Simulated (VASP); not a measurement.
Wanted: the native input for a VASP 6.6.1 run.

| Property | Result |
| --- | --- |
| Task | single point |
| Functional | PBE |
| Potentials or basis | VASP PAW PBE potentials, release 64 (Hg, Te, F) |
| Cutoff | 600 eV |
| k mesh | 4 × 4 × 4 |
| Occupations | gaussian, width 0.15 eV |
| Spin | no spin polarisation |
| Dipole correction | no |
| Further INCAR settings | ALGO = Normal; EDIFF = 1e-06; NBANDS = 30 |

The structure of Hg2TeF2 lies in POSCAR:

```
Hg2TeF2
1.0
   -1.7449612566      3.7334867145      4.3687614572
    1.7449612566     -3.7334867145      4.3687614572
    1.7449612566      3.7334867145     -4.3687614572
Hg Te F
2 1 2
Direct
    0.3044422339      0.5000000000      0.8044422339
    0.6955577661      0.5000000000      0.1955577661
    0.0000000000      0.0000000000      0.0000000000
    0.3513738606      0.8513738606      0.5000000000
    0.6486261394      0.1486261394      0.5000000000
```

The cell was generated, and may not be a known phase.

One way to write it, as run:

INCAR

```
ALGO = Normal
EDIFF = 1E-6
ENCUT = 600
GGA = PE
GGA_COMPAT = False
ISIF = 2
ISMEAR = 0
LASPH = True
LCHARG = False
LREAL = False
LWAVE = False
NBANDS = 30
NELM = 120
PREC = Accurate
SIGMA = 0.15
```

KPOINTS

```
k-points
0
Gamma
  4 4 4
```

Potentials or basis: VASP PAW PBE potentials, release 64 (Hg, Te, F).

The run is started by

```console
$ cat potpaw_PBE.64/Hg/POTCAR potpaw_PBE.64/Te/POTCAR potpaw_PBE.64/F/POTCAR > POTCAR
$ mpirun -np 1 vasp_std > vasp.out
```

Results of the run:

```yaml
Pressure: 0.5 GPa
Largest_force: 0.032 eV/Å
Band_gap_on_the_k_mesh: zero (bands 22 and 23 overlap by 0.90 eV)
```

Caveat: the k points lie up to 0.48 Å⁻¹ apart, too coarse for converged energies and pressures of a metal; spin-orbit coupling is left out, which moves the levels of the heavy elements.

It took 2.7 min on 1 thread of Intel(R) Xeon(R) Processor (Emerald Rapids) (shared host), peak memory 0.36 GiB.
